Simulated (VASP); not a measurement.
InAs: single point with r2SCAN

InAs:

```
In As
1.0
     0.00000    3.01800    3.01800
     3.01800    0.00000    3.01800
     3.01800    3.01800    0.00000
In As
1 1
Direct
  0.00000 0.00000 0.00000
  0.25166 0.24834 0.25166
```

```
Program                : VASP 6.6.1
Task                   : single point
Functional             : r2SCAN
Potentials or basis    : VASP PAW PBE potentials, release 64 (In_d, As)
Cutoff                 : 520 eV
k mesh                 : 6 × 6 × 6
Occupations            : gaussian, width 0.01 eV
Spin                   : no spin polarisation
Dipole correction      : no
Further INCAR settings : ALGO = Normal; EDIFF = 1e-07; NBANDS = 16
```

- Pressure: 2.2 GPa
- Largest force: 0.081 eV/Å
- Band gap on the k mesh: 0.26 eV

Forces in eV/Å, atoms in the order of the input:
```
In   0.000  0.081  0.000
As   0.000 -0.081  0.000
```

Stress tensor (GPa, compression positive):
```
 2.24  0.00 -0.25
 0.00  2.24  0.00
-0.25  0.00  2.24
```

Levels at points of the mesh, in eV from the valence-band top:
| k point | band 5 | band 6 | band 7 | band 8 | band 9 | band 10 | band 11 | band 12 | band 13 | band 14 |
| --- | --- | --- | --- | --- | --- | --- | --- | --- | --- | --- |
| (0.00, 0.00, 0.00) | -14.74 | -12.36 | -0.04 | -0.02 | 0.00 | 0.26 | 4.24 | 4.25 | 4.27 | 8.07 |
| (0.50, 0.00, 0.00) | -14.73 | -10.79 | -5.95 | -1.06 | -1.03 | 1.33 | 5.00 | 5.06 | 7.28 | 9.68 |
| (0.00, 0.50, 0.00) | -14.73 | -10.80 | -5.91 | -1.06 | -1.03 | 1.30 | 4.99 | 5.04 | 7.27 | 9.69 |
| (0.50, 0.50, 0.00) | -14.71 | -10.22 | -5.99 | -2.43 | -2.43 | 1.79 | 2.33 | 9.86 | 9.97 | 9.97 |
| (0.50, 0.00, 0.50) | -14.71 | -10.22 | -5.98 | -2.44 | -2.43 | 1.79 | 2.33 | 9.86 | 9.95 | 9.99 |

It took 66 s on 1 thread of Intel(R) Xeon(R) 6975P-C (Granite Rapids), on a shared host, peak memory 0.2 GiB.

Caveat: the PAW data sets were made with another functional, which shifts forces and pressure a little; spin-orbit coupling is left out, which moves the levels of the heavy elements.
